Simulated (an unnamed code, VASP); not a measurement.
**TiHSe2: VASP beside the unnamed code**

INCAR

```
SYSTEM = TiHSe2
PREC = Accurate
ENCUT = 400
EDIFF = 1E-6
ISMEAR = 0
SIGMA = 0.1
LREAL = .FALSE.
LASPH = .TRUE.
NELM = 200
ALGO = Normal
ISIF = 2
LWAVE = .FALSE.
LCHARG = .FALSE.
ISPIN = 2
MAGMOM = 0 0 0 1
LORBIT = 11
LMAXMIX = 4
LDIPOL = .TRUE.
IDIPOL = 3
DIPOL = 0.5 0.5 0.336
GGA = PE
IVDW = 12
NBANDS = 24
GGA_COMPAT = .FALSE.
NELMDL = -8
```

KPOINTS

```
regular mesh
0
G
  9 9 1
  0 0 0
```

The input POSCAR:

```
TiHSe2
1.0
    3.4841060086      0.0000000000      0.0000000000
   -1.7420530043      3.0173243129      0.0000000000
    0.0000000000      0.0000000000     20.1284963018
Ti Se H
1 2 1
Direct
    0.0000000000      0.0000000000      0.2764363551
    0.3333333333      0.6666666667      0.3541494702
    0.6666666667      0.3333333333      0.1987232399
    1.0000000000      0.0000000000      0.5166057189
```

Input for the unnamed code:

```yaml
crystal:
  lattice:
    - [3.4841060086, 0.0, 0.0]
    - [-1.7420530043, 3.0173243129, 0.0]
    - [0.0, 0.0, 20.1284963018]
  atoms:
    - { symbol: Ti, position: [0.0, 0.0, 0.2764363551] }
    - { symbol: Se, position: [0.3333333333, 0.6666666667, 0.3541494702] }
    - { symbol: Se, position: [0.6666666667, 0.3333333333, 0.1987232399] }
    - { symbol: H, position: [1.0, 0.0, 0.5166057189], spin: 1.0 }
basis:
  ecutwfc: 420
kpoints:
  mp_grid: { grid: [9, 9, 1] }
hamiltonian:
  xc: pbe
  dispersion: d3bj
scf:
  occupations: { method: gaussian, width: 0.1 }
output:
  forces: true
  eigenvalues: true
  populations: true
magnetization:
  spin_polarized: true
efield:
  axis: 3
  dipole_correction: true
  ramp_width: 0.04
```

Alike in both runs: task single point; functional PBE; dispersion D3(BJ); k mesh 9 × 9 × 1; occupations gaussian, width 0.1 eV; collinear spin.

|  | VASP | unnamed code |
| --- | --- | --- |
| version | VASP 6.6.1 | unnamed code |
| potentials or method | VASP PAW PBE potentials, release 64 (Ti_sv, Se, H), cutoff 400 eV | scalar-relativistic, plane waves, PAW |
| valence electrons in the cell | 25 | 45 |

```tsv
	VASP	unnamed code	unnamed code less VASP
gap on the k mesh at the Fermi level (eV)	none	none	-
rms of the force components (eV/Å)	0.013	0.013	-0.0005
net moment per atom (μB)	0.25	0.25	0.000
size of the moment on the site where the two differ most (μB)	0.38	0.93	+0.544
```

Site moments also hang on the region over which each program counts them. Atom by atom the forces differ by 0.010 eV/Å (rms over components). A gap of «none» marks a metal or a gap that the smearing closes. VASP's potentials hold 25 valence electrons a cell and the unnamed code's 45, so a difference there can come from the potentials and not from the codes. The unnamed code's warnings: stability check not made.

Run times:

|  | VASP | unnamed code |
| --- | --- | --- |
| wall time | not given | 26 s |
| run on | 1 core | 1 thread |
| processor | Intel Xeon 8259CL | Arm Neoverse V2 |
| launch command | `mpirun -np 1 vasp_std > vasp.out` | `dft run input.yaml --threads 1 --pin off --max-ram 3072MiB --backend cpu --events-out ev --progress --plain --runs-dir out` |

Each time is that of a single run on a shared host, so it is rough. A run may also have computed things that aren't shown. The unnamed code was a development build.
